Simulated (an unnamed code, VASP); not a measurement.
## CuO in VASP and in the unnamed code

File INCAR:

```
SYSTEM = CuO
PREC = Accurate
ENCUT = 820
EDIFF = 1E-6
ISMEAR = -1
SIGMA = 0.05
LREAL = .False.
LASPH = .True.
NELM = 120
ALGO = Normal
ISIF = 2
LWAVE = .False.
LCHARG = .True.
GGA = CA
LELF = .True.
LVHAR = .True.
NBANDS = 33
GGA_COMPAT = .False.
```

Contents of KPOINTS:

```
Automatic mesh
0
Gamma
  10 10 5
  0 0 0
```

POSCAR

```
CuO
1.0
    2.3906352041     -1.7470046099      0.0000000000
    2.3906352041      1.7470046099      0.0000000000
   -0.8774322550      0.0000000000      5.1586662202
Cu O
2 2
Direct
    0.4968000000      0.0032000000      0.5000000000
    0.0032000000      0.4968000000      0.0000000000
    0.4056000000      0.5714000000      0.7537000000
    0.5714000000      0.4056000000      0.2537000000
```

The input input.yaml:

```yaml
crystal:
  lattice:
    - [2.3906352041, -1.7470046099, 0.0]
    - [2.3906352041, 1.7470046099, 0.0]
    - [-0.877432255, 0.0, 5.1586662202]
  atoms:
    - { symbol: Cu, position: [0.4968, 0.0032, 0.5] }
    - { symbol: Cu, position: [0.0032, 0.4968, 0.0] }
    - { symbol: O, position: [0.4056, 0.5714, 0.7537] }
    - { symbol: O, position: [0.5714, 0.4056, 0.2537] }
hamiltonian:
  xc: lda
  pseudopotentials: { kind: paw }
kpoints:
  mp_grid: { grid: [10, 10, 5] }
scf:
  occupations: { method: fermi_dirac, width: 0.05 }
output:
  forces: true
  stress: true
  eigenvalues: true
```

Alike in both runs: task single point; functional LDA; k mesh 10 × 10 × 5; occupations fermi-dirac, width 0.05 eV; no spin polarisation.

|  | VASP | unnamed code |
| --- | --- | --- |
| version | VASP 6.6.1 | unnamed code |
| potentials or method | VASP PAW LDA potentials, release 64 (Cu_sv_GW, O) | unnamed-code PAW |
| plane-wave cutoff (eV) | 820 | 420 |
| valence electrons in the cell | 50 | 50 |

The unnamed code gave:

| Quantity | Value |
| --- | --- |
| gap on the k mesh at the Fermi level (eV) | none |
| pressure (GPa) | -17.7 |
| traceless stress, the component that is largest in VASP (GPa) | 5.51 |
| rms of the force components (eV/Å) | 0.390 |

Task: Estimate VASP's values.

Result: gap on the k mesh at the Fermi level (eV): none; pressure (GPa): -18.0; traceless stress, the component that is largest in VASP (GPa): 5.33; rms of the force components (eV/Å): 0.392.

LDA's correlation is that of Perdew and Zunger in VASP and of Perdew and Wang (1992) in the unnamed code. Atom by atom the forces differ by 0.014 eV/Å (rms over components). A gap of «none» marks a metal or a gap that the smearing closes.

How long it took:

|  | VASP | unnamed code |
| --- | --- | --- |
| wall time | not given | 6.9 s |
| run on | 1 core | 2 threads |
| processor | AMD EPYC 7R13 (Zen 3) | AMD EPYC 7R13 (Zen 3) |
| launch command | `mpirun -np 1 vasp_std > vasp.out` | `dft run input.yaml --threads 2 --pin off --max-ram 5632MiB --backend cpu --events-out ev --progress --plain --runs-dir out` |

Each run was timed once on a host shared with other jobs, which can slow it. A time includes anything else that the run computed. The unnamed code was a development build.
